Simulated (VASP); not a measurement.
# Ga2PtCl4 (P4/mmm) in VASP: single point with PBE

Aim: the single point of Ga2PtCl4 with PBE.

Everything below comes from runs of VASP 6.6.1. Logs are shortened: lines on timing, memory, paths and dates and some standing lists are left out, and cuts for length are marked.

## (1) The cell of the first run

Symmetry: P4/mmm, No. 123, tetragonal system. Conventional cell: a = 4.406 Å, b = 4.406 Å, c = 8.241 Å, α = 90.00°, β = 90.00°, γ = 90.00°. Within 3.5 Å of Ga (site symmetry mmm) lie 2 Cl at 2.62 Å and 4 Ga at 3.12 Å. Within 3.5 Å of Pt (site symmetry 4/mmm) lie 8 Cl at 2.66 Å. Within 3.5 Å of Cl (site symmetry 2mm) lie 1 Ga at 2.62 Å and 2 Pt at 2.66 Å and 5 Cl at 2.99 to 3.12 Å.

The cell was generated, and may not be a known phase.

## (2) Single point, PBE

INCAR

```
SYSTEM = Ga2PtCl4
PREC = Accurate
ENCUT = 500
EDIFF = 1E-6
ISMEAR = 0
SIGMA = 0.15
LREAL = .False.
LASPH = .True.
NELM = 120
ALGO = Normal
ISIF = 2
LWAVE = .False.
LCHARG = .False.
GGA = PE
NBANDS = 41
GGA_COMPAT = .False.
```

KPOINTS

```
Automatic mesh
0
Gamma
  3 3 2
  0 0 0
```

POSCAR

```
Ga2PtCl4
1.0
    4.4062829717      0.0000000000      0.0000000000
    0.0000000000      4.4062829717      0.0000000000
    0.0000000000      0.0000000000      8.2406901550
Ga Pt Cl
2 1 4
Direct
    0.0000000000      0.5000000000      0.0000000000
    0.5000000000      0.0000000000      0.0000000000
    0.5000000000      0.5000000000      0.5000000000
    0.0000000000      0.5000000000      0.3183687720
    0.5000000000      0.0000000000      0.3183687720
    0.0000000000      0.5000000000      0.6816312280
    0.5000000000      0.0000000000      0.6816312280
```

Potentials or basis: VASP PAW PBE potentials, release 64 (Ga_d, Pt, Cl).

On the command line:

```bash
cat potpaw_PBE.64/Ga_d/POTCAR potpaw_PBE.64/Pt/POTCAR potpaw_PBE.64/Cl/POTCAR > POTCAR
mpirun -np 1 vasp_std > vasp.out
```

OUTCAR:

```text
SYSTEM = Ga2PtCl4
   PREC = Accurate
   ENCUT = 500
   EDIFF = 1E-6
   ISMEAR = 0
   LREAL = .False.
   LASPH = .True.
   NELM = 120
   ISIF = 2
   GGA = PE

 ion  position               nearest neighbor table
   1  0.000  0.500  0.000-   4 2.62   6 2.62
   2  0.500  0.000  0.000-   5 2.62   7 2.62
   3  0.500  0.500  0.500-   4 2.66   5 2.66   6 2.66   7 2.66   5 2.66   7 2.66   4 2.66   6 2.66

   4  0.000  0.500  0.318-   1 2.62   3 2.66   3 2.66
   5  0.500  0.000  0.318-   2 2.62   3 2.66   3 2.66
   6  0.000  0.500  0.682-   1 2.62   3 2.66   3 2.66
   7  0.500  0.000  0.682-   2 2.62   3 2.66   3 2.66

  LATTYP: Found a simple tetragonal cell.
 ALAT       =     4.4062829717
 C/A-ratio  =     1.8702135582

  Lattice vectors:

 A1 = (   4.4062829717,   0.0000000000,   0.0000000000)
 A2 = (   0.0000000000,   4.4062829717,   0.0000000000)
 A3 = (   0.0000000000,   0.0000000000,   8.2406901550)

Analysis of symmetry for initial positions (statically):
=====================================================================
 Subroutine PRICEL returns:
 Original cell was already a primitive cell.

 Routine SETGRP: Setting up the symmetry group for a
 simple tetragonal supercell.

 Subroutine GETGRP returns: Found 16 space group operations
 (whereof 16 operations were pure point group operations)
 out of a pool of 16 trial point group operations.

The static configuration has the point symmetry D_4h.

Analysis of symmetry for dynamics (positions and initial velocities):
=====================================================================
 Subroutine PRICEL returns:
 Original cell was already a primitive cell.

 Routine SETGRP: Setting up the symmetry group for a
 simple tetragonal supercell.

 Subroutine GETGRP returns: Found 16 space group operations
 (whereof 16 operations were pure point group operations)
 out of a pool of 16 trial point group operations.

The dynamic configuration has the point symmetry D_4h.

 Subroutine INISYM returns: Found 16 space group operations
 (whereof 16 operations are pure point group operations),
 and found     1 'primitive' translations

----------------------------------------------------------------------------------------

                                     Primitive cell

  volume of cell :     159.9957

  direct lattice vectors                    reciprocal lattice vectors
     4.406282972  0.000000000  0.000000000     0.226948656  0.000000000  0.000000000
     0.000000000  4.406282972  0.000000000     0.000000000  0.226948656  0.000000000
     0.000000000  0.000000000  8.240690155     0.000000000  0.000000000  0.121349060

  length of vectors
     4.406282972  4.406282972  8.240690155     0.226948656  0.226948656  0.121349060

  position of ions in fractional coordinates (direct lattice)
     0.000000000  0.500000000  0.000000000
     0.500000000  0.000000000  0.000000000
     0.500000000  0.500000000  0.500000000
     0.000000000  0.500000000  0.318368772
     0.500000000  0.000000000  0.318368772
     0.000000000  0.500000000  0.681631228
     0.500000000  0.000000000  0.681631228

  ion indices of the primitive-cell ions
   primitive index   ion index
                 1           1
                 2           2
                 3           3
                 4           4
                 5           5
                 6           6
                 7           7

----------------------------------------------------------------------------------------

 KPOINTS: Automatic mesh

Automatic generation of k-mesh.
 Grid dimensions read from file:
 generate k-points for:    3    3    2

 Generating k-lattice:

  Cartesian coordinates                     Fractional coordinates (reciprocal lattice)
     0.075649552  0.000000000  0.000000000     0.333333333  0.000000000  0.000000000
     0.000000000  0.075649552  0.000000000     0.000000000  0.333333333  0.000000000
     0.000000000  0.000000000  0.060674530     0.000000000  0.000000000  0.500000000

  Length of vectors
     0.075649552  0.075649552  0.060674530

  Shift w.r.t. Gamma in fractional coordinates (k-lattice)
     0.000000000  0.000000000  0.000000000

 Subroutine IBZKPT returns following result:
 ===========================================

 Found      6 irreducible k-points:

 Following reciprocal coordinates:
            Coordinates               Weight
  0.000000  0.000000  0.000000      1.000000
  0.333333  0.000000  0.000000      4.000000
  0.333333  0.333333  0.000000      4.000000
  0.000000  0.000000  0.500000      1.000000
  0.333333  0.000000  0.500000      4.000000
  0.333333  0.333333  0.500000      4.000000
   k-points           NKPTS =      6   k-points in BZ     NKDIM =      6   number of bands    NBANDS=     41
   number of dos      NEDOS =    301   number of ions     NIONS =      7
   total plane-waves  NPLWV =  61440
   dimension x,y,z NGX =    32 NGY =   32 NGZ =   60
   dimension x,y,z NGXF=    64 NGYF=   64 NGZF=  120
   ions per type =               2   1   4
   NGX,Y,Z   is equivalent  to a cutoff of  12.07, 12.07, 12.10 a.u.
   NGXF,Y,Z  is equivalent  to a cutoff of  24.15, 24.15, 24.21 a.u.
 SYSTEM =  Ga2PtCl4
   PREC   = accura    normal or accurate (medium, high low for compatibility)
   ISTART =      0    job   : 0-new  1-cont  2-samecut
   ICHARG =      2    charge: 1-file 2-atom 10-const
   ISPIN  =      1    spin polarized calculation?
   LNONCOLLINEAR =      F non collinear calculations
   LSORBIT =      F    spin-orbit coupling
   LASPH  =      T    aspherical Exc in radial PAW
   ENCUT  =  500.0 eV  36.75 Ry    6.06 a.u.   8.03  8.03 15.02*2*pi/ulx,y,z
   NELM   =    120;   NELMIN=  2; NELMDL= -5     # of ELM steps
   EDIFF  = 0.1E-05   stopping-criterion for ELM
   LREAL  =      F    real-space projection
   EDIFFG = 0.1E-04   stopping-criterion for IOM
   NSW    =      0    number of steps for IOM
   IBRION =     -1    ionic relax: 0-MD 1-quasi-New 2-CG
   NFREE  =      0    steps in history (QN), initial steepest desc. (CG)
   ISIF   =      2    stress and relaxation
   ISYM   =      2    0-nonsym 1-usesym 2-fastsym
   POTIM  = 0.5000    time-step for ionic-motion
   TEBEG  =    0.0;   TEEND  =   0.0 temperature during run
   PSTRESS=    0.0 pullay stress
   NELECT =      64.0000    total number of electrons
   NUPDOWN=      -1.0000    fix difference up-down
   EMIN   =  10.00;   EMAX   =-10.00  energy-range for DOS
   EFERMI =   0.00;   METHOD = LEGACY
   ISMEAR =     0;   SIGMA  =   0.15  broadening in eV -4-tet -1-fermi 0-gaus
   EFERMI_NEDOS =   21; number of points for ismear=-14 and -15
   IALGO  =     38    algorithm
   IMIX   =      4    mixing-type and parameters
     AMIX     =   0.40;   BMIX     =  1.00
     AMIX_MAG =   1.60;   BMIX_MAG =  1.00
  volume/ion in A,a.u.               =      22.86       154.24
  Fermi-wavevector in a.u.,A,eV,Ry     =   1.206235  2.279454 19.796526  1.455004
  Thomas-Fermi vector in A             =   2.341908
   LORBIT       =      0    0 simple, 1 ext, 2 COOP (PROOUT), +10 PAW based schemes
   GGA     = PE    functional components
   LHFCALC =     F    Hartree Fock is set to
   AEXX    =    0.0000 exact exchange contribution
   IVDW    =     0    specifies the selected vdW correction
   LEPSILON=     F    determine dielectric tensor
   LRPA    =     F    only Hartree local field effects (RPA)
 non-spin polarized calculation
 Gauss-broadening in eV      SIGMA  =   0.15
  energy-cutoff  :      500.00
  volume of cell :      160.00
 maximum number of plane-waves:      4088
   NGX = 17   NGY = 17   NGZ = 31

 number of electron      64.0000021 magnetization

 Free energy of the ion-electron system (eV)
  ---------------------------------------------------
  ext. energy  EPLUGINS =         0.00000000
  ---------------------------------------------------
  free energy    TOTEN  =       -19.05101406 eV

  energy without entropy =      -18.97602340  energy(sigma->0) =      -19.01351873

 E-fermi :   3.2775     XC(G=0):  -9.4524

 val. band max:        3.1234127289   @ k =   0.3333   0.3333   0.5000
 cond. band min:       3.2798325999   @ k =   0.3333   0.3333   0.5000
 fundamental gap:      0.1564198710
 Fermi energy:         3.2774685628

 k-point     1 :       0.0000    0.0000    0.0000
  band No.  band energies     occupation
      1     -12.7941      2.00000
      2     -12.1426      2.00000
      3     -11.6858      2.00000
      4     -11.4518      2.00000
      5     -11.3908      2.00000
      6     -11.3453      2.00000
[... 33 lines left out ...]
     40      10.5732      0.00000
     41      10.6769      0.00000

 k-point     2 :       0.3333    0.0000    0.0000
  band No.  band energies     occupation
      1     -12.4758      2.00000
      2     -11.8933      2.00000
      3     -11.8861      2.00000
      4     -11.3979      2.00000
      5     -11.3576      2.00000
      6     -11.3498      2.00000
[... 33 lines left out ...]
     40       9.3830      0.00000
     41      10.8353      0.00000

 k-point     3 :       0.3333    0.3333    0.0000
  band No.  band energies     occupation
      1     -12.2654      2.00000
      2     -11.9718      2.00000
      3     -11.7407      2.00000
      4     -11.4437      2.00000
      5     -11.3941      2.00000
      6     -11.3523      2.00000
[... 33 lines left out ...]
     40      10.2494      0.00000
     41      10.8586      0.00000

 k-point     4 :       0.0000    0.0000    0.5000
  band No.  band energies     occupation
      1     -12.7262      2.00000
      2     -12.2671      2.00000
      3     -11.5075      2.00000
      4     -11.4519      2.00000
      5     -11.4247      2.00000
      6     -11.3905      2.00000
[... 33 lines left out ...]
     40       9.9153      0.00000
     41       9.9355      0.00000

 k-point     5 :       0.3333    0.0000    0.5000
  band No.  band energies     occupation
      1     -12.3915      2.00000
      2     -12.0429      2.00000
      3     -11.7247      2.00000
      4     -11.6387      2.00000
      5     -11.3979      2.00000
      6     -11.3574      2.00000
[... 33 lines left out ...]
     40       8.8169      0.00000
     41      10.5153      0.00000

 k-point     6 :       0.3333    0.3333    0.5000
  band No.  band energies     occupation
      1     -12.1611      2.00000
      2     -11.9262      2.00000
      3     -11.8200      2.00000
      4     -11.7215      2.00000
      5     -11.3884      2.00000
      6     -11.3524      2.00000
[... 33 lines left out ...]
     40       9.9784      0.00000
     41      11.0174      0.00000

------------------------ aborting loop because EDIFF is reached ----------------------------------------

  FORCE on cell =-STRESS in cart. coord.  units (eV):
  Direction    XX          YY          ZZ          XY          YZ          ZX
  --------------------------------------------------------------------------------------
  -------------------------------------------------------------------------------------
  Total       -0.1535535     -0.1535535      0.1529338      0.0000000     -0.0000000      0.0000000
  in kB       -1.5376659     -1.5376659      1.5314599      0.0000000     -0.0000000      0.0000000
  external PRESSURE =      -0.5146240 kB  Pullay stress =       0.0000000 kB

 VOLUME and BASIS-vectors are now :
 -----------------------------------------------------------------------------
  energy-cutoff  :      500.00
  volume of cell :      160.00
      direct lattice vectors                 reciprocal lattice vectors
     4.406282972  0.000000000  0.000000000     0.226948656  0.000000000  0.000000000
     0.000000000  4.406282972  0.000000000     0.000000000  0.226948656  0.000000000
     0.000000000  0.000000000  8.240690155     0.000000000  0.000000000  0.121349060

 POSITION                                       TOTAL-FORCE (eV/Angst)
 -----------------------------------------------------------------------------------
      0.00000      2.20314      0.00000        -0.000000      0.000000     -0.000000
      2.20314      0.00000      0.00000        -0.000000      0.000000     -0.000000
      2.20314      2.20314      4.12035        -0.000000      0.000000     -0.000000
      0.00000      2.20314      2.62358         0.000000      0.000000      0.077155
      2.20314      0.00000      2.62358        -0.000000      0.000000      0.077155
      0.00000      2.20314      5.61711        -0.000000     -0.000000     -0.077155
      2.20314      0.00000      5.61711         0.000000      0.000000     -0.077155
 -----------------------------------------------------------------------------------
    total drift:                                0.000000      0.000000     -0.000000

  FREE ENERGIE OF THE ION-ELECTRON SYSTEM (eV)
  ---------------------------------------------------
  free  energy   TOTEN  =       -19.0510140619 eV

  energy  without entropy=      -18.9760234049  energy(sigma->0) =      -19.01351873
```

Wall time 32 s (1 thread of Intel Xeon 8481C, shared host); peak memory 0.25 GiB.

What came out:

* Free energy: -19.0510 eV
* Pressure: -0.1 GPa
* Largest force: 0.077 eV/Å
* Band gap on the k mesh: zero (bands 32 and 33 overlap by 0.47 eV)

Forces on the atoms (eV/Å):
```
Ga   0.000  0.000  0.000
Ga   0.000  0.000  0.000
Pt   0.000  0.000  0.000
Cl   0.000  0.000  0.077
Cl   0.000  0.000  0.077
Cl   0.000  0.000 -0.077
Cl   0.000  0.000 -0.077
```

Stress tensor (GPa, compression positive):
```
-0.15  0.00  0.00
 0.00 -0.15  0.00
 0.00  0.00  0.15
```

Caveat: the k points lie up to 0.48 Å⁻¹ apart; spin-orbit coupling is left out, which moves the levels of the heavy elements.

The gap in the log of VASP goes by the Fermi energy; the results here count the filled bands.